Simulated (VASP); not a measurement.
# Ru7Rh5Au4 in VASP: single point with PBE

Aim: the single point of Ru7Rh5Au4 with PBE.

Program: VASP 6.6.1. These are calculated values, not measurements. Logs are shortened: lines on timing, memory, paths and dates and some standing lists are left out, and cuts for length are marked.

**1. The cell of the first run**

The typed cell holds 16 atoms: a = 6.758 Å, b = 6.734 Å, c = 6.758 Å, α = 109.33°, β = 109.36°, γ = 109.33°.

**2. Single point, PBE**

File INCAR:

```
ALGO = Fast ; EDIFF = 1E-6
ENCUT = 520 ; GGA = PE
ISIF = 2 ; ISMEAR = 0
ISYM = 0 ; LASPH = T
LCHARG = F ; LREAL = Auto
LWAVE = F ; NBANDS = 122
NELM = 100 ; PREC = Accurate
SIGMA = 0.1
```

File KPOINTS:

```
k-points
0
Gamma
  3 3 3
```

File POSCAR:

```
Ru7Rh5Au4
1.0
   -3.8858965236      3.9115909212     -3.9070925176
    3.8909463016      3.8910162514      3.8814680698
    3.9115167068     -3.8859664734     -3.9070882530
Ru Rh Au
7 5 4
Direct
   -0.0121460363      0.4906875880      0.4753107771
    0.7503115091      1.0000954679      0.2523902446
    0.5239807947      0.2706933606      0.2657710064
    0.7368825263      0.7294763942      0.4786848646
   -0.0114521385      0.7371368516      0.2551122229
    0.7475049811      0.2630271962      0.0140948443
    0.5273204775      0.5094568949      0.0148000034
    0.5050314020      0.0000930656      0.4976122611
    0.7352622640      0.4916341545      0.7432523706
    0.2528691801      0.2550406251      0.4988345726
    0.5038211294      0.7451290005      0.7497798369
    0.2594263918      0.5085499702      0.2674135195
    0.2555479799      0.0000698525      0.7470644169
    0.9986280954      0.2513303738      0.7492667821
   -0.0019449424      0.0000888243      0.0046075984
    0.2534246391      0.7488634295      0.0040325373
```

Potentials or basis: VASP PAW PBE potentials, release 64 (Ru_pv, Rh_pv, Au).

On the command line:

```
$ cat potpaw_PBE.64/Ru_pv/POTCAR potpaw_PBE.64/Rh_pv/POTCAR potpaw_PBE.64/Au/POTCAR > POTCAR
$ mpirun -np 1 vasp_std > vasp.out
```

OUTCAR:

```text
EDIFF = 1E-6
   ENCUT = 520
   GGA = PE
   ISIF = 2
   ISMEAR = 0
   ISYM = 0
   LASPH = T
   LREAL = Auto
   NELM = 100
   PREC = Accurate

 ion  position               nearest neighbor table
   1  0.988  0.491  0.475-   6 2.56   5 2.57   3 2.57  12 2.65   4 2.70   2 2.71  10 2.76  13 2.82
                            14 2.83  11 2.86   9 2.87  16 2.93
   2  0.750  0.000  0.252-   8 2.70   1 2.71   7 2.71  15 2.73   4 2.74   3 2.74  14 2.75  16 2.75
                             5 2.76   6 2.76  10 2.78  11 2.78
   3  0.524  0.271  0.266-   4 2.53   1 2.57   6 2.62   9 2.65   7 2.70   2 2.74  12 2.77   8 2.77
                            10 2.78  13 2.87  16 2.88  15 2.91
   4  0.737  0.729  0.479-   3 2.53   7 2.57   5 2.62  12 2.65   1 2.70   2 2.74   9 2.77   8 2.77
                            11 2.78  13 2.87  14 2.88  15 2.91
   5  0.989  0.737  0.255-   7 2.56   1 2.57   6 2.62   4 2.62  13 2.73  12 2.75   2 2.76  15 2.83
                             9 2.84  16 2.85  10 2.86   8 2.86
   6  0.748  0.263  0.014-   1 2.56   7 2.57   5 2.62   3 2.62  13 2.73   9 2.75   2 2.76  15 2.83
                            12 2.84  14 2.85  11 2.86   8 2.86
   7  0.527  0.509  0.015-   5 2.56   6 2.57   4 2.57   9 2.65   3 2.70   2 2.71  11 2.76  13 2.82
                            16 2.83  10 2.86  12 2.87  14 2.93
   8  0.505  0.000  0.498-   2 2.70   9 2.72  12 2.72  16 2.73  14 2.73  13 2.75   3 2.77   4 2.77
                            10 2.79  11 2.79   6 2.86   5 2.86
   9  0.735  0.492  0.743-   3 2.65   7 2.65  11 2.67  10 2.67   8 2.72   6 2.75   4 2.77  14 2.77
                            15 2.81   5 2.84  16 2.87   1 2.87
  10  0.253  0.255  0.499-  12 2.67   9 2.67  11 2.71  15 2.74   1 2.76  13 2.77   3 2.78  14 2.78
                             2 2.78   8 2.79   7 2.86   5 2.86
  11  0.504  0.745  0.750-   9 2.67  12 2.67  10 2.71  15 2.74   7 2.76  13 2.77   4 2.78  16 2.78
                             2 2.78   8 2.79   1 2.86   6 2.86
  12  0.259  0.509  0.267-   4 2.65   1 2.65  10 2.67  11 2.67   8 2.72   5 2.75   3 2.77  16 2.77
                            15 2.81   6 2.84  14 2.87   7 2.87
  13  0.256  0.000  0.747-   5 2.73   6 2.73   8 2.75  10 2.77  11 2.77  16 2.80  14 2.80   1 2.82
                             7 2.82  15 2.84   4 2.87   3 2.87
  14  0.999  0.251  0.749-   8 2.73  16 2.75   2 2.75   9 2.77  10 2.78  15 2.79  13 2.80   1 2.83
                             6 2.85  12 2.87   4 2.88   7 2.93
  15  0.998  0.000  0.005-   2 2.73  10 2.74  11 2.74  14 2.79  16 2.79   9 2.81  12 2.81   5 2.83
                             6 2.83  13 2.84   4 2.91   3 2.91
  16  0.253  0.749  0.004-   8 2.73  14 2.75   2 2.75  12 2.77  11 2.78  15 2.79  13 2.80   7 2.83
                             5 2.85   9 2.87   3 2.88   1 2.93

IMPORTANT INFORMATION: All symmetrisations will be switched off!
NOSYMM: (Re-)initialisation of all symmetry stuff for point group C_1.

----------------------------------------------------------------------------------------

                                     Primitive cell

  volume of cell :     237.8567

  direct lattice vectors                    reciprocal lattice vectors
    -3.885896524  3.911590921 -3.907092518    -0.000501517  0.127743712 -0.127555212
     3.890946302  3.891016251  3.881468070     0.128084521  0.128082153  0.000839958
     3.911516707 -3.885966473 -3.907088253     0.127746141 -0.000501579 -0.127555274

  length of vectors
     6.757670254  6.733889290  6.757665055     0.180524346  0.181139139  0.180526110

  position of ions in fractional coordinates (direct lattice)
     0.987853964  0.490687588  0.475310777
     0.750311509  0.000095468  0.252390245
     0.523980795  0.270693361  0.265771006
     0.736882526  0.729476394  0.478684865
     0.988547862  0.737136852  0.255112223
     0.747504981  0.263027196  0.014094844
[... 8 lines left out ...]
     0.998055058  0.000088824  0.004607598
     0.253424639  0.748863429  0.004032537

  ion indices of the primitive-cell ions
   primitive index   ion index
                 1           1
                 2           2
                 3           3
                 4           4
                 5           5
                 6           6
[... 8 lines left out ...]
                15          15
                16          16

----------------------------------------------------------------------------------------

 KPOINTS: k-points

Automatic generation of k-mesh.
 Grid dimensions read from file:
 generate k-points for:    3    3    3

 Generating k-lattice:

  Cartesian coordinates                     Fractional coordinates (reciprocal lattice)
    -0.000167172  0.042581237 -0.042518404     0.333333333  0.000000000 -0.000000000
     0.042694840  0.042694051  0.000279986     0.000000000  0.333333333 -0.000000000
     0.042582047 -0.000167193 -0.042518425     0.000000000 -0.000000000  0.333333333

  Length of vectors
     0.060174782  0.060379713  0.060175370

  Shift w.r.t. Gamma in fractional coordinates (k-lattice)
     0.000000000  0.000000000  0.000000000

 Subroutine IBZKPT returns following result:
 ===========================================

 Found     14 irreducible k-points:

 Following reciprocal coordinates:
            Coordinates               Weight
  0.000000  0.000000  0.000000      1.000000
  0.333333  0.000000  0.000000      2.000000
  0.000000  0.000000 -0.333333      2.000000
  0.000000  0.333333 -0.000000      2.000000
  0.333333  0.333333  0.000000      2.000000
 -0.000000 -0.333333 -0.333333      2.000000
 -0.333333  0.333333  0.000000      2.000000
 -0.000000 -0.333333  0.333333      2.000000
  0.333333 -0.000000  0.333333      2.000000
 -0.333333  0.000000  0.333333      2.000000
  0.333333  0.333333  0.333333      2.000000
 -0.333333  0.333333  0.333333      2.000000
 -0.333333 -0.333333  0.333333      2.000000
  0.333333 -0.333333  0.333333      2.000000
   k-points           NKPTS =     14   k-points in BZ     NKDIM =     14   number of bands    NBANDS=    122
   number of dos      NEDOS =    301   number of ions     NIONS =     16
   total plane-waves  NPLWV = 125000
   dimension x,y,z NGX =    50 NGY =   50 NGZ =   50
   dimension x,y,z NGXF=   100 NGYF=  100 NGZF=  100
   ions per type =               7   5   4
   NGX,Y,Z   is equivalent  to a cutoff of  12.30, 12.34, 12.30 a.u.
   NGXF,Y,Z  is equivalent  to a cutoff of  24.60, 24.69, 24.60 a.u.
 SYSTEM =  unknown system
   PREC   = accura    normal or accurate (medium, high low for compatibility)
   ISTART =      0    job   : 0-new  1-cont  2-samecut
   ICHARG =      2    charge: 1-file 2-atom 10-const
   ISPIN  =      1    spin polarized calculation?
   LNONCOLLINEAR =      F non collinear calculations
   LSORBIT =      F    spin-orbit coupling
   LASPH  =      T    aspherical Exc in radial PAW
   ENCUT  =  520.0 eV  38.22 Ry    6.18 a.u.  12.56 12.52 12.56*2*pi/ulx,y,z
   NELM   =    100;   NELMIN=  2; NELMDL= -5     # of ELM steps
   EDIFF  = 0.1E-05   stopping-criterion for ELM
   LREAL  =      T    real-space projection
   EDIFFG = 0.1E-04   stopping-criterion for IOM
   NSW    =      0    number of steps for IOM
   IBRION =     -1    ionic relax: 0-MD 1-quasi-New 2-CG
   NFREE  =      0    steps in history (QN), initial steepest desc. (CG)
   ISIF   =      2    stress and relaxation
   ISYM   =      0    0-nonsym 1-usesym 2-fastsym
   POTIM  = 0.5000    time-step for ionic-motion
   TEBEG  =    0.0;   TEEND  =   0.0 temperature during run
   PSTRESS=    0.0 pullay stress
   NELECT =     217.0000    total number of electrons
   NUPDOWN=      -1.0000    fix difference up-down
   EMIN   =  10.00;   EMAX   =-10.00  energy-range for DOS
   EFERMI =   0.00;   METHOD = LEGACY
   ISMEAR =     0;   SIGMA  =   0.10  broadening in eV -4-tet -1-fermi 0-gaus
   EFERMI_NEDOS =   21; number of points for ismear=-14 and -15
   IALGO  =     68    algorithm
   IMIX   =      4    mixing-type and parameters
     AMIX     =   0.40;   BMIX     =  1.00
     AMIX_MAG =   1.60;   BMIX_MAG =  1.00
  volume/ion in A,a.u.               =      14.87       100.32
  Fermi-wavevector in a.u.,A,eV,Ry     =   1.587777  3.000464 34.300791  2.521037
  Thomas-Fermi vector in A             =   2.686883
   LORBIT       =      0    0 simple, 1 ext, 2 COOP (PROOUT), +10 PAW based schemes
   GGA     = PE    functional components
   LHFCALC =     F    Hartree Fock is set to
   AEXX    =    0.0000 exact exchange contribution
   IVDW    =     0    specifies the selected vdW correction
   LEPSILON=     F    determine dielectric tensor
   LRPA    =     F    only Hartree local field effects (RPA)
 non-spin polarized calculation
 RMM-DIIS sequential band-by-band and
 Gauss-broadening in eV      SIGMA  =   0.10
  energy-cutoff  :      520.00
  volume of cell :      237.86
 maximum number of plane-waves:      6431
 NGX is ok and might be reduce to    50

 number of electron     217.0000005 magnetization

 Free energy of the ion-electron system (eV)
  ---------------------------------------------------
  ext. energy  EPLUGINS =         0.00000000
  ---------------------------------------------------
  free energy    TOTEN  =      -111.28383017 eV

  energy without entropy =     -111.18250365  energy(sigma->0) =     -111.23316691

 E-fermi :  11.1830     XC(G=0): -13.5366

 val. band max:       11.1812293206   @ k =  -0.3333   0.0000   0.3333
 cond. band min:      11.1983726333   @ k =  -0.0000  -0.3333  -0.3333
 fundamental gap:      0.0171433127
 Fermi energy:        11.1830050532

 k-point     1 :       0.0000    0.0000    0.0000
  band No.  band energies     occupation
      1     -35.4402      2.00000
      2     -35.4180      2.00000
      3     -35.4092      2.00000
      4     -35.4032      2.00000
      5     -35.3942      2.00000
      6     -35.3417      2.00000
[... 112 lines left out ...]
    119      13.3672      0.00000
    120      13.4412      0.00000

 k-point     2 :       0.3333    0.0000    0.0000
  band No.  band energies     occupation
      1     -35.4400      2.00000
      2     -35.4188      2.00000
      3     -35.4075      2.00000
      4     -35.4047      2.00000
      5     -35.3948      2.00000
      6     -35.3416      2.00000
[... 1472 lines left out ...]
      3     -35.4137      2.00000
      4     -35.3961      2.00000
      5     -35.3944      2.00000
      6     -35.3287      2.00000
[... 112 lines left out ...]
    119      12.0320      0.00000
    120      12.1278      0.00000
 [bands above 120 left out]

------------------------ aborting loop because EDIFF is reached ----------------------------------------

  FORCE on cell =-STRESS in cart. coord.  units (eV):
  Direction    XX          YY          ZZ          XY          YZ          ZX
  --------------------------------------------------------------------------------------
  -------------------------------------------------------------------------------------
  Total       -0.1772686     -0.1870225     -0.1762180      0.0101384     -0.0279802     -0.0288477
  in kB       -1.1940625     -1.2597636     -1.1869858      0.0682913     -0.1884717     -0.1943149
  external PRESSURE =      -1.2136040 kB  Pullay stress =       0.0000000 kB

 VOLUME and BASIS-vectors are now :
 -----------------------------------------------------------------------------
  energy-cutoff  :      520.00
  volume of cell :      237.86
      direct lattice vectors                 reciprocal lattice vectors
    -3.885896524  3.911590921 -3.907092518    -0.000501517  0.127743712 -0.127555212
     3.890946302  3.891016251  3.881468070     0.128084521  0.128082153  0.000839958
     3.911516707 -3.885966473 -3.907088253     0.127746141 -0.000501579 -0.127555274

 POSITION                                       TOTAL-FORCE (eV/Angst)
 -----------------------------------------------------------------------------------
     -0.07027      3.92631     -3.81213         0.002483      0.001306     -0.015794
     -1.92803      1.95450     -3.91728         0.009206     -0.010694      0.000463
      0.05669      2.07009     -2.03494        -0.003671     -0.010407      0.001132
      1.84729      3.86063     -1.91789         0.009100      0.004852     -0.000241
      0.02464      5.74365     -1.99792         0.000575      0.019144     -0.009006
     -1.82617      3.89260     -1.95471        -0.020529      0.000582      0.007995
[... 8 lines left out ...]
     -3.85997      3.88642     -3.91715        -0.002124      0.001748      0.000118
      1.94478      3.88946      1.90078        -0.002312     -0.000915      0.002580
 -----------------------------------------------------------------------------------
    total drift:                                0.004170     -0.000903     -0.001368

  FREE ENERGIE OF THE ION-ELECTRON SYSTEM (eV)
  ---------------------------------------------------
  free  energy   TOTEN  =      -111.2838301722 eV

  energy  without entropy=     -111.1825036528  energy(sigma->0) =     -111.23316691
```

Wall time 30 min (1 thread of Intel Xeon Platinum 8259CL at 2.50GHz (Skylake/Cascade Lake), shared host); peak memory 0.51 GiB.

What came out:

```
Free energy            : -111.2838 eV
Pressure               : -0.1 GPa
Largest force          : 0.022 eV/Å
Band gap on the k mesh : zero (an odd number of electrons rules out a gap without spin polarisation)
```

Forces on the atoms (eV/Å):
```
Ru   0.002  0.001 -0.016
Ru   0.009 -0.011  0.000
Ru  -0.004 -0.010  0.001
Ru   0.009  0.005  0.000
Ru   0.001  0.019 -0.009
Ru  -0.021  0.001  0.008
Ru   0.000 -0.001  0.017
Rh  -0.001  0.001 -0.001
Rh   0.001 -0.002 -0.003
Rh  -0.001 -0.005  0.001
Rh   0.006  0.002 -0.002
Rh   0.001 -0.002  0.005
Au   0.002 -0.002 -0.001
Au   0.000  0.003 -0.003
Au  -0.002  0.002  0.000
Au  -0.002 -0.001  0.003
```

Caveat: the k points lie up to 0.38 Å⁻¹ apart, too coarse for converged energies and pressures of a metal; spin-orbit coupling is left out, which moves the levels of the heavy elements.
